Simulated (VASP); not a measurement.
# PbF2 (Fm-3m) in VASP: a series of runs

Runs on PbF2. Level: PBEsol. Tasks: elastic constants.

Everything below comes from runs of VASP 6.6.1. Logs are shortened: lines on timing, memory, paths and dates and some standing lists are left out, and cuts for length are marked.

### 1 The cell of the first run

The structure is cubic, space group Fm-3m (No. 225). Conventional cell: a = 5.874 Å, b = 5.874 Å, c = 5.874 Å, α = 90.00°, β = 90.00°, γ = 90.00°. Pb (site symmetry m-3m) has 8 F at 2.54 Å within 3.4 Å. Within 3.4 Å of F (site symmetry -43m) lie 4 Pb at 2.54 Å and 6 F at 2.94 Å.

### 2 Elastic constants, PBEsol

Input file INCAR:

```
ALGO = Normal
EDIFF = 1E-8
ENCUT = 600
GGA = PS
IBRION = 6
ISIF = 3
ISMEAR = 0
LASPH = True
LCHARG = True
LREAL = False
LWAVE = False
NELM = 100
NFREE = 2
NSW = 1
POTIM = 0.015
PREC = Accurate
SIGMA = 0.01
```

Input file KPOINTS:

```
k-points
0
Gamma
  6 6 6
```

Input file POSCAR:

```
PbF2
1.0
    0.0000000000      2.9368571335      2.9368571335
    2.9368571335      0.0000000000      2.9368571335
    2.9368571335      2.9368571335      0.0000000000
Pb F
1 2
Direct
    0.0000000000      0.0000000000      0.0000000000
    0.2500000000      0.2500000000      0.2500000000
    0.7500000000      0.7500000000      0.7500000000
```

Potentials or basis: VASP PAW PBE potentials, release 64 (Pb_d, F).

Run with:

```console
cat potpaw_PBE.64/Pb_d/POTCAR potpaw_PBE.64/F/POTCAR > POTCAR
mpirun -np 1 vasp_std > vasp.out
```

OUTCAR:

```text
EDIFF = 1E-8
   ENCUT = 600
   GGA = PS
   IBRION = 6
   ISIF = 3
   ISMEAR = 0
   LASPH = True
   LREAL = False
   NELM = 100
   NFREE = 2
   NSW = 1
   POTIM = 0.015
   PREC = Accurate

 ion  position               nearest neighbor table
   1  0.000  0.000  0.000-   3 2.54   3 2.54   3 2.54   2 2.54   3 2.54   2 2.54   2 2.54   2 2.54

   2  0.250  0.250  0.250-   1 2.54   1 2.54   1 2.54   1 2.54
   3  0.750  0.750  0.750-   1 2.54   1 2.54   1 2.54   1 2.54

  LATTYP: Found a face centered cubic cell.
 ALAT       =     5.8737142670

  Lattice vectors:

 A1 = (   0.0000000000,   2.9368571335,   2.9368571335)
 A2 = (   2.9368571335,   0.0000000000,   2.9368571335)
 A3 = (   2.9368571335,   2.9368571335,   0.0000000000)

Analysis of symmetry for initial positions (statically):
=====================================================================
 Subroutine PRICEL returns:
 Original cell was already a primitive cell.

 Routine SETGRP: Setting up the symmetry group for a
 face centered cubic supercell.

 Subroutine GETGRP returns: Found 48 space group operations
 (whereof 48 operations were pure point group operations)
 out of a pool of 48 trial point group operations.

The static configuration has the point symmetry O_h .

Analysis of symmetry for dynamics (positions and initial velocities):
=====================================================================
 Subroutine PRICEL returns:
 Original cell was already a primitive cell.

 Routine SETGRP: Setting up the symmetry group for a
 face centered cubic supercell.

 Subroutine GETGRP returns: Found 48 space group operations
 (whereof 48 operations were pure point group operations)
 out of a pool of 48 trial point group operations.

The dynamic configuration has the point symmetry O_h .

 Subroutine INISYM returns: Found 48 space group operations
 (whereof 48 operations are pure point group operations),
 and found     1 'primitive' translations

----------------------------------------------------------------------------------------

                                     Primitive cell

  volume of cell :      50.6615

  direct lattice vectors                    reciprocal lattice vectors
     0.000000000  2.936857134  2.936857134    -0.170250025  0.170250025  0.170250025
     2.936857134  0.000000000  2.936857134     0.170250025 -0.170250025  0.170250025
     2.936857134  2.936857134  0.000000000     0.170250025  0.170250025 -0.170250025

  length of vectors
     4.153343189  4.153343189  4.153343189     0.294881693  0.294881693  0.294881693

  position of ions in fractional coordinates (direct lattice)
     0.000000000  0.000000000  0.000000000
     0.250000000  0.250000000  0.250000000
     0.750000000  0.750000000  0.750000000

  ion indices of the primitive-cell ions
   primitive index   ion index
                 1           1
                 2           2
                 3           3

----------------------------------------------------------------------------------------

 KPOINTS: k-points

Automatic generation of k-mesh.
 Grid dimensions read from file:
 generate k-points for:    6    6    6

 Generating k-lattice:

  Cartesian coordinates                     Fractional coordinates (reciprocal lattice)
[... 109 lines left out ...]
  Total        0.2436765      0.2436765      0.2436765      0.0000000      0.0000000      0.0000000
  in kB        7.7062991      7.7062991      7.7062991      0.0000000      0.0000000      0.0000000
  external PRESSURE =       7.7062991 kB  Pullay stress =       0.0000000 kB
[... 92 lines left out ...]
  FREE ENERGIE OF THE ION-ELECTRON SYSTEM (eV)
  ---------------------------------------------------
  free  energy   TOTEN  =       -14.9298029688 eV

  energy  without entropy=      -14.9298029688  energy(sigma->0) =      -14.92980297

 E-fermi :   2.3227     XC(G=0):  -9.8801

 val. band max:        2.2672411793   @ k =   0.6667   0.1667   0.3333
 cond. band min:       6.5339624679   @ k =   0.5000   0.5000   0.0000
 fundamental gap:      4.2667212886
 Fermi energy:         2.3226550998

 k-point     1 :       0.0000    0.0000    0.0000
  band No.  band energies     occupation
      1     -19.0661      2.00000
      2     -18.3446      2.00000
      3     -12.1596      2.00000
      4     -12.1596      2.00000
      5     -12.1487      2.00000
      6     -12.0729      2.00000
[... 481 lines left out ...]
      5     -12.0437      2.00000
      6     -12.0296      2.00000
[... 10 lines left out ...]
     17      10.1924      0.00000
     18      11.7821      0.00000

 [... further k-points ...]

[... ionic steps 4 to 14 ...]

--------------------------------------- Ionic step       15  -------------------------------------------

 number of electron      28.0000009 magnetization

------------------------ aborting loop because EDIFF is reached ----------------------------------------
[... 69 lines left out ...]
--------------------------------------- Ionic step       17  -------------------------------------------

 number of electron      28.0000007 magnetization

 Free energy of the ion-electron system (eV)
  ---------------------------------------------------
  ext. energy  EPLUGINS =         0.00000000
  ---------------------------------------------------
  free energy    TOTEN  =       -14.93733285 eV

  energy without entropy =      -14.93733285  energy(sigma->0) =      -14.93733285

 E-fermi :   2.1203     XC(G=0):  -9.8006

 val. band max:        2.0576290279   @ k =  -0.3333   0.3333   0.1667
 cond. band min:       6.3736250988   @ k =   0.5000   0.5000   0.0000
 fundamental gap:      4.3159960709
 Fermi energy:         2.1203320101

 k-point     1 :       0.0000    0.0000    0.0000
  band No.  band energies     occupation
      1     -19.1298      2.00000
      2     -18.4388      2.00000
      3     -12.3253      2.00000
      4     -12.3248      2.00000
      5     -12.3244      2.00000
      6     -12.2478      2.00000
[... 481 lines left out ...]
      5     -12.2199      2.00000
      6     -12.2170      2.00000
[... 10 lines left out ...]
     17       9.8396      0.00000
     18      13.2419      0.00000

 [... further k-points ...]

------------------------ aborting loop because EDIFF is reached ----------------------------------------

  FORCE on cell =-STRESS in cart. coord.  units (eV):
  Direction    XX          YY          ZZ          XY          YZ          ZX
  --------------------------------------------------------------------------------------
  -------------------------------------------------------------------------------------
  Total        0.2457012      0.2451147      0.2451147      0.0000000      0.0463439      0.0000000
  in kB        7.7703282      7.7517816      7.7517816      0.0000000      1.4656316      0.0000000
  external PRESSURE =       7.7579638 kB  Pullay stress =       0.0000000 kB
[... 18 lines left out ...]
  FREE ENERGIE OF THE ION-ELECTRON SYSTEM (eV)
  ---------------------------------------------------
  free  energy   TOTEN  =       -14.9373328486 eV

  energy  without entropy=      -14.9373328486  energy(sigma->0) =      -14.93733285

 INTERNAL STRAIN TENSORS FROM STRAINED CELLS
 ============================================

 INTERNAL STRAIN TENSOR FOR ION    1 for displacements in x,y,z  (eV/Angst):
          X           Y           Z          XY          YZ          ZX
  --------------------------------------------------------------------------------
  x     0.00000     0.00000    -0.00000     0.00000     0.00000     0.00000
  y     0.00000     0.00000     0.00000    -0.00000    -0.00000     0.00000
  z     0.00000    -0.00000    -0.00000     0.00000    -0.00000     0.00000

 INTERNAL STRAIN TENSORS FROM DISPLACED ATOMS
 ============================================

 INTERNAL STRAIN TENSOR FOR ION    1 for displacements in x,y,z  (eV/Angst):
          X           Y           Z          XY          YZ          ZX
  --------------------------------------------------------------------------------
  x     0.00000     0.00000     0.00000     0.00000     0.00000     0.00000
  y     0.00000     0.00000     0.00000     0.00000     0.00000     0.00000
  z     0.00000     0.00000     0.00000     0.00000     0.00000     0.00000

 INTERNAL STRAIN TENSOR FOR ION    3 for displacements in x,y,z  (eV/Angst):
          X           Y           Z          XY          YZ          ZX
  --------------------------------------------------------------------------------
  x     0.00000     0.00000     0.00000     0.00000     3.08753     0.00000
  y     0.00000     0.00000     0.00000     0.00000     0.00000     3.08753
  z     0.00000     0.00000     0.00000     3.08753     0.00000     0.00000

 Eigenvectors and eigenvalues of the dynamical matrix
 ----------------------------------------------------

   1 f  =    7.658703 THz    48.121051 2PiTHz  255.466838 cm-1    31.673837 meV
             X         Y         Z           dx          dy          dz
      0.000000  0.000000  0.000000    -0.000000   -0.000000   -0.000000
      1.468429  1.468429  1.468429    -0.000000   -0.000000   -0.707107
      4.405286  4.405286  4.405286     0.000000    0.000000    0.707107
[... 43 lines left out ...]
   9 f/i=    0.001970 THz     0.012378 2PiTHz    0.065714 cm-1     0.008148 meV
             X         Y         Z           dx          dy          dz
      0.000000  0.000000  0.000000    -0.880263    0.171858    0.202576
      1.468429  1.468429  1.468429    -0.266141    0.051960    0.061248
      4.405286  4.405286  4.405286    -0.266141    0.051960    0.061248

--------------------------------------------------------------------------------------------------------

 ELASTIC MODULI CONTR FROM IONIC RELAXATION (kBar)
 Direction    XX          YY          ZZ          XY          YZ          ZX
 --------------------------------------------------------------------------------
 XX           0.0000      0.0000      0.0000      0.0000      0.0000      0.0000
 YY           0.0000      0.0000      0.0000      0.0000      0.0000      0.0000
 ZZ           0.0000      0.0000      0.0000      0.0000      0.0000      0.0000
 XY           0.0000      0.0000      0.0000   -132.2419      0.0000     -0.0000
 YZ           0.0000      0.0000      0.0000      0.0000   -132.2419      0.0000
 ZX           0.0000      0.0000      0.0000     -0.0000      0.0000   -132.2419
 --------------------------------------------------------------------------------

 TOTAL ELASTIC MODULI (kBar)
 Direction    XX          YY          ZZ          XY          YZ          ZX
 --------------------------------------------------------------------------------
 XX        1148.1774    618.5232    618.5232     -0.0000     -0.0000     -0.0000
 YY         618.5232   1148.1774    618.5232     -0.0000     -0.0000     -0.0000
 ZZ         618.5232    618.5232   1148.1774     -0.0000      0.0000     -0.0000
 XY          -0.0000     -0.0000     -0.0000    226.4245      0.0000     -0.0000
 YZ          -0.0000     -0.0000      0.0000      0.0000    226.4245      0.0000
 ZX          -0.0000     -0.0000     -0.0000     -0.0000      0.0000    226.4245
 --------------------------------------------------------------------------------
```

It took 6 min on 1 thread of AMD EPYC 9R45 (Zen 5), shared host; peak memory 0.27 GiB.

What came out:

| Property | Result |
| --- | --- |
| Elastic constants C11, C12, C44 | 116, 63, 23 GPa |
| Voigt bulk modulus | 80 GPa |
| Highest phonon frequency at Γ, LO-TO splitting left out | 255 cm⁻¹ |

Phonon frequencies in cm⁻¹ (negative: imaginary):
```csv
q point,frequencies
"(0.000, 0.000, 0.000)",0 0 0 120 120 120 255 255 255
```

Elastic tensor in Voigt notation (GPa, in the Cartesian axes of the cell as first typed):
```
116  63  63   0   0   0
 63 116  63   0   0   0
 63  63 116   0   0   0
  0   0   0  23   0   0
  0   0   0   0  23   0
  0   0   0   0   0  23
```

Clamped-ion elastic tensor (GPa):
```
116  63  63   0   0   0
 63 116  63   0   0   0
 63  63 116   0   0   0
  0   0   0  36   0   0
  0   0   0   0  36   0
  0   0   0   0   0  36
```

Pressure term: the cell is under a pressure of 0.77 GPa, the mean of the first three numbers on OUTCAR's first "in kB" line. With IBRION = 6, VASP's tables follow a convention in which the nine constants of the upper-left block (C11, C12, …, C33) lack the cell's pressure, while stability, moduli and sound speeds follow from the slopes of stress against strain, which include it. So 0.77 GPa was added to those nine, and the others, such as C44, are unchanged. That makes C11 116 GPa in place of 115. The table in the OUTCAR excerpt is as VASP printed it.

Caveat: the PAW data sets were made with another functional, which shifts forces and pressure a little; spin-orbit coupling is left out, which moves the levels of the heavy elements.

### 3 Elastic constants, PBEsol

This run uses another cell than the first one, of 17.10 Å³/atom.

Input file INCAR:

```
PREC = Accurate
ENCUT = 600
EDIFF = 1E-8
ISMEAR = 0
SIGMA = 0.01
LREAL = False
LASPH = True
NELM = 80
ALGO = Normal
ISIF = 3
LWAVE = False
LCHARG = False
GGA = PS
NBANDS = 21
IBRION = 6
NFREE = 2
POTIM = 0.015
NSW = 1
```

Input file KPOINTS:

```
regular mesh
0
Gamma
  6 6 6
```

Input file POSCAR:

```
PbF2
1.0
    0.0000000000      2.9493366667      2.9493366667
    2.9493366667      0.0000000000      2.9493366667
    2.9493366667      2.9493366667      0.0000000000
Pb F
1 2
Direct
    0.0000000000      0.0000000000      0.0000000000
    0.2500000000      0.2500000000      0.2500000000
    0.7500000000      0.7500000000      0.7500000000
```

Potentials or basis: VASP PAW PBE potentials, release 64 (Pb_d, F).

Run with:

```console
cat potpaw_PBE.64/Pb_d/POTCAR potpaw_PBE.64/F/POTCAR > POTCAR
mpirun -np 1 vasp_std > vasp.out
```

It took 7.8 min on 1 thread of AMD EPYC 9R45 (Zen 5), shared host; peak memory 0.27 GiB.

Results (log left out):

- Elastic constants C11, C12, C44: 111, 58, 22 GPa
- Voigt bulk modulus: 76 GPa
- Highest phonon frequency at Γ, LO-TO splitting left out: 250 cm⁻¹

Phonon frequencies in cm⁻¹ (negative: imaginary):
```
              q point                    frequencies
(0.000, 0.000, 0.000)  0 0 0 112 112 112 250 250 250
```

Elastic tensor in Voigt notation (GPa, in the Cartesian axes of the cell as first typed):
```
111  58  58   0   0   0
 58 111  58   0   0   0
 58  58 111   0   0   0
  0   0   0  22   0   0
  0   0   0   0  22   0
  0   0   0   0   0  22
```

Clamped-ion elastic tensor (GPa):
```
111  58  58   0   0   0
 58 111  58   0   0   0
 58  58 111   0   0   0
  0   0   0  33   0   0
  0   0   0   0  33   0
  0   0   0   0   0  33
```

Pressure term: here the cell is under a tension of 0.23 GPa (a pressure of −0.23 GPa), so 0.23 GPa was taken from the nine constants of the upper-left block (C11, C12, …, C33). That makes C11 111 GPa in place of 112.

Caveat: the PAW data sets were made with another functional, which shifts forces and pressure a little; spin-orbit coupling is left out, which moves the levels of the heavy elements.
